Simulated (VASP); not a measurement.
# Cd (P6_3/mmc) in VASP: notebook, part 2 of 2

VASP 6.6.1. Earlier steps stand in the parts before.

## Step 4: Relaxation of cell and atoms, PBEsol

INCAR

```
SYSTEM = Cd
  PREC = Accurate
  ENCUT = 600
  EDIFF = 1E-7
  ISMEAR = 0
  SIGMA = 0.1
  LREAL = .FALSE.
  LASPH = .TRUE.
  NELM = 60
  ALGO = Normal
  ISIF = 3
  LWAVE = .FALSE.
  LCHARG = .FALSE.
  GGA = PS
  IBRION = 2
  NSW = 80
  EDIFFG = -0.05
```

KPOINTS

```
regular mesh
0
G
  12 12 4
  0 0 0
```

POSCAR

```
Cd
1.0
    2.6735728811      0.0000000000      0.0000000000
   -1.3367864406      2.3153820339      0.0000000000
    0.0000000000      0.0000000000      4.3663668022
Cd
2
Direct
    0.3333333333      0.6666666667      0.2500000000
    0.6666666667      0.3333333333      0.7500000000
```

Potentials or basis: VASP PAW PBE potentials, release 64 (Cd).

Launch:

```bash
cat potpaw_PBE.64/Cd/POTCAR > POTCAR
mpirun -np 1 vasp_std > vasp.out
```

OUTCAR:

```text
SYSTEM = Cd
   PREC = Accurate
   ENCUT = 600
   EDIFF = 1E-7
   ISMEAR = 0
   LREAL = .FALSE.
   LASPH = .TRUE.
   NELM = 60
   ISIF = 3
   GGA = PS
   IBRION = 2
   NSW = 80
   EDIFFG = -0.05

 ion  position               nearest neighbor table
   1  0.333  0.667  0.250-   2 2.67   2 2.67   2 2.67   2 2.67   2 2.67   2 2.67   2 3.78   2 3.78
                             2 3.78   2 3.78   2 3.78   2 3.78
   2  0.667  0.333  0.750-   1 2.67   1 2.67   1 2.67   1 2.67   1 2.67   1 2.67   1 3.78   1 3.78
                             1 3.78   1 3.78   1 3.78   1 3.78

  LATTYP: Found a hexagonal cell.
 ALAT       =     2.6735728811
 C/A-ratio  =     1.6331579487

  Lattice vectors:

 A1 = (   2.6735728811,   0.0000000000,   0.0000000000)
 A2 = (  -1.3367864406,   2.3153820339,   0.0000000000)
 A3 = (   0.0000000000,   0.0000000000,   4.3663668022)

Analysis of symmetry for initial positions (statically):
=====================================================================
 Subroutine PRICEL returns:
 Original cell was already a primitive cell.

 Routine SETGRP: Setting up the symmetry group for a
 hexagonal supercell.

 Subroutine GETGRP returns: Found 24 space group operations
 (whereof 12 operations were pure point group operations)
 out of a pool of 24 trial point group operations.

The static configuration has the point symmetry D_3d.
 The point group associated with its full space group is D_6h.

[... 135 lines left out ...]
  Fermi-wavevector in a.u.,A,eV,Ry     =   1.573501  2.973485 33.686726  2.475904
  Thomas-Fermi vector in A             =   2.674776
   LORBIT       =      0    0 simple, 1 ext, 2 COOP (PROOUT), +10 PAW based schemes
   GGA     = PS    functional components
   LHFCALC =     F    Hartree Fock is set to
   AEXX    =    0.0000 exact exchange contribution
   IVDW    =     0    specifies the selected vdW correction
   LEPSILON=     F    determine dielectric tensor
   LRPA    =     F    only Hartree local field effects (RPA)
 conjugate gradient relaxation of ions
 non-spin polarized calculation
 Gauss-broadening in eV      SIGMA  =   0.10
  energy-cutoff  :      600.00
  volume of cell :       27.03
 maximum number of plane-waves:       917
 NGX is ok and might be reduce to    24
   NGX = 11   NGY = 11   NGZ = 17

--------------------------------------- Ionic step        1  -------------------------------------------

 number of electron      24.0000004 magnetization

 Free energy of the ion-electron system (eV)
  ---------------------------------------------------
  ext. energy  EPLUGINS =         0.00000000
  ---------------------------------------------------
  free energy    TOTEN  =         0.17463340 eV

  energy without entropy =        0.17559013  energy(sigma->0) =        0.17511176

 E-fermi :   7.8289     XC(G=0): -13.9557

 val. band max:        7.7506154639   @ k =   0.1667   0.0833   0.0000
 cond. band min:       7.9148707177   @ k =   0.2500  -0.0000   0.0000
 fundamental gap:      0.1642552538
 Fermi energy:         7.8289247994
[... 1172 lines left out ...]
--------------------------------------- Ionic step        8  -------------------------------------------

 number of electron      23.9999995 magnetization

 Free energy of the ion-electron system (eV)
  ---------------------------------------------------
  ext. energy  EPLUGINS =         0.00000000
  ---------------------------------------------------
  free energy    TOTEN  =        -2.38731458 eV

  energy without entropy =       -2.38448395  energy(sigma->0) =       -2.38589926

 E-fermi :   3.2075     XC(G=0): -11.4447

 val. band max:        3.2041014600   @ k =   0.2500   0.1667   0.0000
 cond. band min:       3.3032879104   @ k =   0.3333   0.2500   0.2500
 fundamental gap:      0.0991864504
 Fermi energy:         3.2075268791
[... 485 lines left out ...]
  FREE ENERGIE OF THE ION-ELECTRON SYSTEM (eV)
  ---------------------------------------------------
  free  energy   TOTEN  =        -2.3873145815 eV

  energy  without entropy=       -2.3844839466  energy(sigma->0) =       -2.38589926

 reached required accuracy - stopping structural energy minimisation
```

OSZICAR:

```text
N       E                     dE             d eps       ncg     rms          rms(c)
DAV:   1     0.195443789867E+03    0.19544E+03   -0.15392E+04  1824   0.185E+03
DAV:   2     0.280268285113E+01   -0.19264E+03   -0.18997E+03  1864   0.428E+02
DAV:   3    -0.185087231699E+00   -0.29878E+01   -0.29851E+01  2184   0.635E+01
DAV:   4    -0.188827439392E+00   -0.37402E-02   -0.37401E-02  2192   0.194E+00
[... 89 lines left out ...]
DAV:   5    -0.238732975509E+01    0.40859E-04   -0.39705E-05  2064   0.110E-01    0.125E-01
DAV:   6    -0.238731766076E+01    0.12094E-04   -0.41878E-05  1912   0.505E-02    0.759E-02
DAV:   7    -0.238731584215E+01    0.18186E-05   -0.14624E-06  1968   0.136E-02    0.493E-02
DAV:   8    -0.238731462073E+01    0.12214E-05   -0.25420E-06  1960   0.129E-02    0.466E-03
DAV:   9    -0.238731458154E+01    0.39185E-07   -0.19134E-07  1384   0.494E-03
   8 F= -.23873146E+01 E0= -.23858993E+01  d E =-.176111E-01
```

It took 69 s on 1 thread of Intel Xeon 6975P-C (Granite Rapids), shared host; peak memory 0.17 GiB.

What came out:

| Item | Value |
| --- | --- |
| Free energy | -2.3873 eV |
| Relaxed volume | 20.71 Å³/atom |
| Relaxed cell | a = 2.999 Å, b = 2.999 Å, c = 5.319 Å, α = 90.00°, β = 90.00°, γ = 120.00° |
| Space group after relaxing (to 0.1 Å) | P6_3/mmc (No. 194) |
| Energy gained by relaxing | 1281.0 meV/atom |
| Ionic steps | 8 |
| Pressure after relaxing | 0.3 GPa |
| Band gap on the k mesh | zero (bands 12 and 13 overlap by 3.72 eV) |

Step by step:
```
step  energy change (eV)  largest force (eV/Å)  pressure (GPa)  volume (Å³)
   1              0.0000                0.0000           89.83        27.03
   2             -1.4935                0.0000           -5.50        68.82
   3             -2.5411                0.0000           -1.22        42.29
   4             -2.5433                0.0000           -0.70        41.93
   5             -2.5443                0.0000            0.01        41.45
   6             -2.5469                0.0000            0.02        41.45
   7             -2.5560                0.0000            0.02        41.46
   8             -2.5619                0.0000            0.32        41.41
```

Final structure:
```xyz
2
Lattice="2.9986 0.0000 0.0000 -1.4993 2.5968 0.0000 0.0000 0.0000 5.3185" Properties=species:S:1:pos:R:3 pbc="T T T"
Cd    0.0000    1.7312    1.3296
Cd    1.4993    0.8656    3.9889
```

Levels at points of the mesh, in eV from the Fermi level:
```tsv
k point	band 9	band 10	band 11	band 12	band 13	band 14	band 15	band 16
(0.00, 0.00, 0.00)	-8.92	-8.55	-8.55	-3.13	-2.42	13.95	14.14	14.14
(0.50, 0.00, 0.00)	-8.36	-8.32	-2.78	-2.28	2.26	2.97	3.55	5.39
(0.00, 0.00, 0.50)	-8.69	-8.69	-7.66	-7.66	4.76	4.76	14.30	14.30
(0.50, 0.00, 0.50)	-8.33	-8.33	-1.88	-1.88	-0.14	-0.14	8.87	8.87
```

Caveat: the volume moved by over 15 % at a fixed basis, so the end points are rough; the PAW data sets were made with another functional, which shifts forces and pressure a little.

## Step 5: Single point, PBEsol

This run uses another cell than the first one, of 21.05 Å³/atom.

INCAR

```
SYSTEM = Cd
ALGO     = Fast           ! electronic algorithm
EDIFF    = 1E-6           ! SCF threshold, eV
ENCUT    = 520            ! plane-wave cutoff, eV
GGA      = PS             ! functional
ISIF     = 2              ! what is computed and relaxed
ISMEAR   = 0              ! smearing method
LASPH    = .TRUE.         ! aspherical terms in the spheres
LCHARG   = .FALSE.        ! write CHGCAR
LREAL    = .FALSE.        ! projectors in reciprocal space
LWAVE    = .FALSE.        ! write WAVECAR
NBANDS   = 19             ! bands
NELM     = 80             ! most SCF steps
PREC     = Accurate       ! precision mode
SIGMA    = 0.1            ! smearing width, eV
```

KPOINTS

```
k-points
0
G
  18 18 8
  0 0 0
```

POSCAR

```
Cd
1.0
    2.9453667655      0.0000000000      0.0000000000
   -1.4726833827      2.5507624424      0.0000000000
    0.0000000000      0.0000000000      5.6046787094
Cd
2
Direct
    0.3333333333      0.6666666667      0.2500000000
    0.6666666667      0.3333333333      0.7500000000
```

Potentials or basis: VASP PAW PBE potentials, release 64 (Cd).

Launch:

```bash
cat potpaw_PBE.64/Cd/POTCAR > POTCAR
mpirun -np 1 vasp_std > vasp.out
```

OUTCAR:

```text
SYSTEM = Cd
   EDIFF = 1E-6
   ENCUT = 520
   GGA = PS
   ISIF = 2
   ISMEAR = 0
   LASPH = .TRUE.
   LREAL = .FALSE.
   NELM = 80
   PREC = Accurate

 ion  position               nearest neighbor table
   1  0.333  0.667  0.250-   2 3.28   2 3.28   2 3.28   2 3.28   2 3.28   2 3.28
   2  0.667  0.333  0.750-   1 3.28   1 3.28   1 3.28   1 3.28   1 3.28   1 3.28

  LATTYP: Found a hexagonal cell.
 ALAT       =     2.9453667655
 C/A-ratio  =     1.9028797279

  Lattice vectors:
[... 719 lines left out ...]

------------------------ aborting loop because EDIFF is reached ----------------------------------------

  FORCE on cell =-STRESS in cart. coord.  units (eV):
  Direction    XX          YY          ZZ          XY          YZ          ZX
  --------------------------------------------------------------------------------------
  -------------------------------------------------------------------------------------
  Total        0.1262850      0.1262850      0.0746612      0.0000000     -0.0000000      0.0000000
  in kB        4.8050986      4.8050986      2.8408329      0.0000000     -0.0000000      0.0000000
  external PRESSURE =       4.1503434 kB  Pullay stress =       0.0000000 kB

 VOLUME and BASIS-vectors are now :
 -----------------------------------------------------------------------------
  energy-cutoff  :      520.00
  volume of cell :       42.11
      direct lattice vectors                 reciprocal lattice vectors
     2.945366766  0.000000000  0.000000000     0.339516291  0.196019822  0.000000000
    -1.472683383  2.550762442  0.000000000     0.000000000  0.392039644  0.000000000
     0.000000000  0.000000000  5.604678709     0.000000000  0.000000000  0.178422360

 POSITION                                       TOTAL-FORCE (eV/Angst)
 -----------------------------------------------------------------------------------
     -0.00000      1.70051      1.40117        -0.000000      0.000000      0.000000
      1.47268      0.85025      4.20351         0.000000     -0.000000      0.000000
 -----------------------------------------------------------------------------------
    total drift:                                0.000000     -0.000000      0.000000

  FREE ENERGIE OF THE ION-ELECTRON SYSTEM (eV)
  ---------------------------------------------------
  free  energy   TOTEN  =        -2.4011627553 eV

  energy  without entropy=       -2.3988568405  energy(sigma->0) =       -2.40000980
```

OSZICAR:

```text
N       E                     dE             d eps       ncg     rms          rms(c)
DAV:   1     0.177352518090E+03    0.17735E+03   -0.13198E+04  7030   0.128E+03
DAV:   2     0.145695457516E+01   -0.17590E+03   -0.16916E+03  7285   0.335E+02
DAV:   3    -0.257985392646E+01   -0.40368E+01   -0.40290E+01  8025   0.583E+01
DAV:   4    -0.258700490708E+01   -0.71510E-02   -0.71505E-02  7716   0.231E+00
DAV:   5    -0.258702627989E+01   -0.21373E-04   -0.21372E-04  7765   0.123E-01    0.471E+00
RMM:   6    -0.241562776524E+01    0.17140E+00   -0.38394E-01  7080   0.574E+00    0.370E+00
RMM:   7    -0.240301449677E+01    0.12613E-01   -0.25804E-02  7265   0.115E+00    0.197E+00
RMM:   8    -0.240111319174E+01    0.19013E-02   -0.36934E-03  7556   0.831E-01    0.105E-01
RMM:   9    -0.240114409332E+01   -0.30902E-04   -0.19149E-04  7713   0.143E-01    0.345E-02
RMM:  10    -0.240116689473E+01   -0.22801E-04   -0.81044E-05  7548   0.117E-01    0.328E-02
RMM:  11    -0.240116276983E+01    0.41249E-05   -0.16949E-05  7830   0.387E-02    0.228E-03
RMM:  12    -0.240116275527E+01    0.14558E-07   -0.39950E-07  4739   0.677E-03
   1 F= -.24011628E+01 E0= -.24000098E+01  d E =-.230591E-02
```

Wall time 42 s (1 thread of Intel Xeon 6975P-C (Granite Rapids), shared host); peak memory 0.24 GiB.

What came out:

```yaml
Free_energy: -2.4012 eV
Pressure: 0.4 GPa
Band_gap_on_the_k_mesh: zero (bands 12 and 13 overlap by 4.72 eV)
```

Stress tensor (GPa, compression positive):
```
0.48 0.00 0.00
0.00 0.48 0.00
0.00 0.00 0.28
```

Caveat: the PAW data sets were made with another functional, which shifts forces and pressure a little.

## Step 6: Summary

| task | cell | k mesh | cutoff (eV) | gap on the mesh (eV) | pressure (GPa) |
| --- | --- | --- | --- | --- | --- |
| single point | a = 2.674, b = 2.674, c = 4.366 Å, angles 90.0, 90.0, 120.0°, 2 atoms | 6 × 6 × 4 | 520 | none | 90.2 |
| single point | a = 3.014, b = 3.014, c = 5.301 Å, angles 90.0, 90.0, 120.0°, 2 atoms | 12 × 12 × 4 | 520 | none | 0.1 |
| relaxation of cell and atoms | relaxed from a = 2.674, b = 2.674, c = 4.366 Å, angles 90.0, 90.0, 120.0°, 2 atoms | 12 × 12 × 4 | 600 | none | 0.3 |
| single point | a = 2.945, b = 2.945, c = 5.605 Å, angles 90.0, 90.0, 120.0°, 2 atoms | 18 × 18 × 8 | 520 | none | 0.4 |

Alike in all rows: level PBEsol; potentials or basis VASP PAW PBE potentials, release 64 (Cd); no spin polarisation; smearing gaussian 0.1 eV.

Caveats: some runs use coarse meshes; the PAW data sets were made with another functional, which shifts forces and pressure a little; the volume moved by over 15 % at a fixed basis, so the end points are rough (at least some runs).

Absolute energies hang on the potentials; compare differences alone.

The gap in the log of VASP goes by the Fermi energy; the results here count the filled bands.